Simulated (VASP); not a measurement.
A run of VASP 6.6.1 is set up as follows.

The input POSCAR:

```
MgW
1.0
    4.4696720000      0.0069010000      0.0413590000
    0.0083470000      5.5190290000      0.1037960000
    0.0705460000      0.0902660000      4.7929760000
W Mg
2 2
Direct
    0.0610950000      0.2309540000      0.2950230000
    0.0466030000      0.8326480000      0.8477360000
    0.5359390000      0.6467780000      0.2829170000
    0.5575020000      0.3006340000      0.7766780000
```

File INCAR.step1:

```
  PREC = Accurate
  ENCUT = 520
  EDIFF = 1E-6
  ISMEAR = -1
  SIGMA = 0.1
  LREAL = F
  LASPH = T
  NELM = 150
  ALGO = Normal
  ISIF = 2
  LWAVE = F
  LCHARG = T
  ISPIN = 2
  MAGMOM = -2.18 2.52 0.02 0.01
  LMAXMIX = 4
  GGA = PE
  NBANDS = 28
```

KPOINTS.step1

```
regular mesh
0
Gamma
  4 3 4
```

INCAR.step2

```
  PREC = Accurate
  ENCUT = 520
  EDIFF = 1E-6
  ISMEAR = -5
  SIGMA = 0.1
  LREAL = F
  LASPH = T
  NELM = 150
  ALGO = Normal
  ISIF = 2
  LWAVE = F
  LCHARG = F
  ISPIN = 2
  MAGMOM = -2.18 2.52 0.02 0.01
  LORBIT = 11
  LMAXMIX = 4
  GGA = PE
  NBANDS = 28
  NEDOS = 2001
  ICHARG = 11
```

Contents of KPOINTS.step2:

```
regular mesh
0
Gamma
  6 5 6
```

Potentials or basis: VASP PAW PBE potentials, release 64 (W_sv, Mg).

Run with:

```sh
$ cat potpaw_PBE.64/W_sv/POTCAR potpaw_PBE.64/Mg/POTCAR > POTCAR
$ cp INCAR.step1 INCAR
$ cp KPOINTS.step1 KPOINTS
$ mpirun -np 1 vasp_std > vasp.out
$ cp INCAR.step2 INCAR
$ cp KPOINTS.step2 KPOINTS
$ mpirun -np 1 vasp_std > vasp.out
```

(1) What does it give for the net moment?

(2) Predict the site moments.

Results:

(1) 0.49 μB per cell.

(2) W -1.90, +2.19; Mg +0.01, +0.00 μB.

Caveat: the k points lie up to 0.38 Å⁻¹ apart.

Cost: the VASP run behind this (4 atoms in its input) took 3.2 min on one MPI rank of Intel Xeon 6975P-C (Granite Rapids). The host was shared with other jobs.
